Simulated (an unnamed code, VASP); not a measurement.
# Two plane-wave programs on Cu5Au

File INCAR:

```
PREC     = Accurate       # precision mode
ENCUT    = 600            # plane-wave cutoff, eV
EDIFF    = 1E-6           # SCF threshold, eV
ISMEAR   = 0              # smearing method
SIGMA    = 0.1            # smearing width, eV
LREAL    = F              # projectors in reciprocal space
LASPH    = T              # aspherical terms in the spheres
NELM     = 60             # most SCF steps
ALGO     = Fast           # electronic algorithm
ISIF     = 3              # what is computed and relaxed
LWAVE    = F              # write WAVECAR
LCHARG   = F              # write CHGCAR
GGA      = PS             # functional
IBRION   = 2              # ionic algorithm
NSW      = 80             # ionic steps
EDIFFG   = -0.015         # ionic threshold
```

KPOINTS

```
regular mesh
0
Gamma
  8 12 12
```

Contents of POSCAR:

```
Cu5Au
1.0
    0.0000000000      0.0000000000     -4.2285655924
   -3.8671702635     -2.2327117927      0.0000000000
    0.0000000000      4.4654235853      0.0000000000
Cu Au
5 1
Direct
    0.7500000000      0.6666666667      0.6666666667
    0.7500000000      1.0000000000      0.3333333333
    0.7500000000      0.3333333333      0.0000000000
    0.2500000000      0.3333333333      0.3333333333
    0.2500000000      0.6666666667      1.0000000000
    0.2500000000      1.0000000000      0.6666666667
```

Input for the unnamed code:

```yaml
crystal:
  lattice:
    - [0.0, 0.0, -4.2285655924]
    - [-3.8671702635, -2.2327117927, 0.0]
    - [0.0, 4.4654235853, 0.0]
  atoms:
    - { symbol: Cu, position: [0.75, 0.6666666667, 0.6666666667] }
    - { symbol: Cu, position: [0.75, 1.0, 0.3333333333] }
    - { symbol: Cu, position: [0.75, 0.3333333333, 0.0] }
    - { symbol: Cu, position: [0.25, 0.3333333333, 0.3333333333] }
    - { symbol: Cu, position: [0.25, 0.6666666667, 1.0] }
    - { symbol: Au, position: [0.25, 1.0, 0.6666666667] }
basis:
  ecutwfc: 420
kpoints:
  mp_grid: { grid: [8, 12, 12] }
hamiltonian:
  xc: pbesol
scf:
  occupations: { method: gaussian, width: 0.1 }
output:
  forces: true
  stress: true
  eigenvalues: true
  write_density: true
  write_potential: true
  elf: true
  volumetric_format: npy
relax:
  adjacent_minimum: "off"
  f_tol: 0.015
  max_steps: 60
  cell: { stress_tol: 0.15 }
```

Alike in both runs: task relaxation of cell and atoms; functional PBEsol; k mesh 8 × 12 × 12; occupations gaussian, width 0.1 eV; no spin polarisation.

|  | VASP | unnamed code |
| --- | --- | --- |
| version | VASP 6.6.1 | unnamed code |
| potentials or method | VASP PAW PBE potentials, release 64 (Cu, Au) | scalar-relativistic, plane waves, PAW |
| plane-wave cutoff (eV) | 600 | 420 |
| valence electrons in the cell | 66 | 114 |

VASP gave:

```
gap on the k mesh at the Fermi level, each at its own relaxed structure (eV)  : none
relaxed volume (Å³/atom)                                                      : 12.41
relaxed length of the cell vector where the two differ most in proportion (Å) : 4.237
```

Q: Estimate the unnamed code's values.

A: gap on the k mesh at the Fermi level, each at its own relaxed structure (eV): none; relaxed volume (Å³/atom): 12.37; relaxed length of the cell vector where the two differ most in proportion (Å): 4.232.

VASP's potentials were made for PBE, not for PBEsol. A gap of «none» marks a metal or a gap that the smearing closes. VASP's potentials hold 66 valence electrons a cell and the unnamed code's 114, so a difference there can come from the potentials and not from the codes.

Spin-orbit coupling is off throughout.

Cost of the runs:

|  | unnamed code | VASP |
| --- | --- | --- |
| wall time | 130 s | not given |
| run on | 1 thread | 1 core |
| processor | Intel Xeon 6975P-C (Granite Rapids) | Intel Xeon Platinum 8559C (Emerald Rapids) |
| launch command | `dft run input.yaml --threads 1 --pin off --max-ram 2560MiB --backend cpu --events-out ev --progress --plain --runs-dir out` | `mpirun -np 1 vasp_std > vasp.out` |

Each run was timed once on a shared host, so it is rough. The unnamed code's time covers its whole relaxation, of 5 steps. The unnamed code was a development build. These times show the scale of the cost.
